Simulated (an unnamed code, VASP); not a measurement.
BiB2As in VASP and in the unnamed code

The input POSCAR:

```
BiB2As
1.0
    3.6143511451      0.0000000000      0.0000000000
    0.0000000000      3.6143511451      0.0000000000
    0.0000000000      0.0000000000      5.1733838256
As B Bi
1 2 1
Direct
    0.0000000000      0.0000000000      0.0000000000
    0.0000000000      0.5000000000      0.7807602850
    0.5000000000      0.0000000000      0.2192397150
    0.5000000000      0.5000000000      0.5000000000
```

File INCAR.step1:

```
SYSTEM = BiB2As
ALGO = Normal ; EDIFF = 1E-4
ENCUT = 520 ; GGA = PE
ISMEAR = 0 ; LASPH = .TRUE.
LCHARG = .FALSE. ; LREAL = .FALSE.
LWAVE = .TRUE. ; NBANDS = 21
NELM = 80 ; PREC = Accurate
SIGMA = 0.01
```

INCAR.step2

```
SYSTEM = BiB2As
ALGO = Normal ; EDIFF = 1E-7
ENCUT = 520 ; ISIF = 2
ISMEAR = 0 ; ISTART = 1
LASPH = .TRUE. ; LCHARG = .FALSE.
LMIXTAU = .TRUE. ; LREAL = .FALSE.
LWAVE = .FALSE. ; METAGGA = R2SCAN
NBANDS = 21 ; NELM = 80
PREC = Accurate ; SIGMA = 0.01
```

Contents of KPOINTS:

```
k-points
0
G
  8 8 6
  0 0 0
```

Input for the unnamed code:

```yaml
crystal:
  lattice:
    - [3.6143511451, 0.0, 0.0]
    - [0.0, 3.6143511451, 0.0]
    - [0.0, 0.0, 5.1733838256]
  atoms:
    - { symbol: As, position: [0.0, 0.0, 0.0] }
    - { symbol: B, position: [0.0, 0.5, 0.780760285] }
    - { symbol: Bi, position: [0.5, 0.5, 0.5] }
    - { symbol: B, position: [0.5, 0.0, 0.219239715] }
kpoints:
  mp_grid: { grid: [8, 8, 6] }
  band_path:
    path:
      - [0.0, 0.0, 0.0]
      - [0.0, 0.5, 0.0]
      - [0.5, 0.5, 0.0]
      - [0.0, 0.0, 0.5]
      - [0.0, 0.5, 0.5]
      - [0.5, 0.5, 0.5]
    npoints: 1
hamiltonian:
  xc: r2scan
scf:
  occupations: { method: fixed }
  n_extra_bands: 5
output:
  forces: true
  stress: true
  eigenvalues: true
```

Alike in both runs: task single point; functional r2SCAN; k mesh 8 × 8 × 6; no spin polarisation.

```csv
,VASP,unnamed code
version,VASP 6.6.1,unnamed code
potentials or method,"VASP PAW PBE potentials, release 64 (As, B, Bi_d)","plane waves, PAW"
plane-wave cutoff (eV),520,500
occupations,"gaussian, width 0.01 eV",fixed
valence electrons in the cell,26,36
```

|  | VASP | unnamed code | unnamed code less VASP |
| --- | --- | --- | --- |
| gap on the k mesh at the Fermi level (eV) | 0.49 | 0.49 | +0.003 |
| pressure (GPa) | 0.0 | 0.0 | +0.01 |
| rms of the force components (eV/Å) | 0.006 | 0.001 | -0.0043 |

VASP's potentials were made for PBE, not for r2SCAN. VASP's potentials hold 26 valence electrons a cell and the unnamed code's 36, so a difference there can come from the potentials and not from the codes.

Neither program's run includes spin-orbit coupling.

Run times:

- unnamed code: 14 s of wall time on 2 threads of an Arm Neoverse V1, started by `dft run input.yaml --threads 2 --pin off --max-ram 2764MiB --backend cpu --events-out ev --progress --plain --runs-dir out`.

Each time is that of a single run on a shared host, so it is rough. A run may also have computed things that aren't shown. The unnamed code was a development build. These times show the scale of the cost.
